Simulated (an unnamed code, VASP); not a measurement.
**Two plane-wave programs on Al2Cl**

```xyz
3
Lattice="0.0000 2.9626 2.9626 2.9626 0.0000 2.9626 2.9626 2.9626 0.0000" Properties=species:S:1:pos:R:3 pbc="T T T"
Al    1.4813    1.4813    1.4813
Al    4.4439    4.4439    4.4439
Cl    0.0000    0.0000    0.0000
```

Change from the starting cell: species swapped into the TbH2 type (Fm-3m, No. 225).

Alike in both runs: task relaxation of cell and atoms; functional PBE; k mesh 6 × 6 × 6; occupations gaussian, width 0.1 eV; no spin polarisation.

```csv
,VASP,unnamed code
version,VASP 6.6.1,unnamed code
potentials or method,"VASP PAW PBE potentials, release 64 (Al, Cl), cutoff 500 eV","scalar-relativistic, plane waves, PAW"
valence electrons in the cell,13,13
```

```tsv
	VASP	unnamed code	unnamed code less VASP
gap on the k mesh at the Fermi level, each at its own relaxed structure (eV)	none	none	-
relaxed volume (Å³/atom)	28.16	27.60	-0.554
relaxed length of the cell vector where the two differ most (Å)	4.925	4.892	-0.0325
```

A gap of «none» marks a metal or a gap that the smearing closes.

Noted on VASP's run: the volume moved by over 15 %.

Time and hardware:

- unnamed code: 5.4 s of wall time on 1 thread of an Arm Neoverse V1, started by `dft run input.yaml --threads 1 --pin off --max-ram 2048MiB --backend cpu --events-out ev --progress --plain --runs-dir out`.

Each time is that of a single run on a host shared with other jobs, which can slow it. The unnamed code's time covers its whole relaxation, of 6 steps. The unnamed code was a development build. These times show the scale of the cost.
